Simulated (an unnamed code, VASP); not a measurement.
## Sc5Mo: VASP beside the unnamed code

```xyz
6
Lattice="0.0000 3.7298 3.7298 3.7298 0.0000 3.7298 3.7298 3.7298 0.0000" Properties=species:S:1:pos:R:3 pbc="T T T"
Sc    1.8649    1.8649    1.8649
Sc    4.6554    2.8042    2.8042
Sc    4.6554    4.6554    4.6554
Sc    2.8042    2.8042    4.6554
Sc    2.8042    4.6554    2.8042
Mo    0.0000    0.0000    0.0000
```

Change from the starting cell: species swapped into the TmCu5 type (F-43m, No. 216).

Alike in both runs: task relaxation of cell and atoms; functional PBE; k mesh 4 × 4 × 4; occupations gaussian, width 0.1 eV; no spin polarisation.

|  | VASP | unnamed code |
| --- | --- | --- |
| version | VASP 6.6.1 | unnamed code |
| potentials or method | VASP PAW PBE potentials, release 64 (Sc_sv, Mo_sv), cutoff 600 eV | scalar-relativistic, plane waves, PAW |
| valence electrons in the cell | 69 | 69 |

VASP gave:

```
gap on the k mesh at the Fermi level, each at its own relaxed structure (eV) : none
relaxed volume (Å³/atom)                                                     : 22.46
relaxed cell length with the largest relative difference (Å)                 : 5.755
```

Question: Which values does the unnamed code return?

Answer: gap on the k mesh at the Fermi level, each at its own relaxed structure (eV): none; relaxed volume (Å³/atom): 22.30; relaxed cell length with the largest relative difference (Å): 5.741.

A gap of «none» marks a metal or a gap that the smearing closes.

The k mesh is coarse, so the values compare programs but aren't converged. Noted on VASP's run: the volume moved by over 15 %.

How long it took:

- unnamed code: 18 s of wall time on 1 thread of an Arm Neoverse V1, started by `dft run input.yaml --threads 1 --pin off --max-ram 2560MiB --backend cpu --events-out ev --progress --plain --runs-dir out`.

Each time is that of a single run on a shared host, so it is rough. The unnamed code's time covers its whole relaxation, of 5 steps. The unnamed code was a development build.
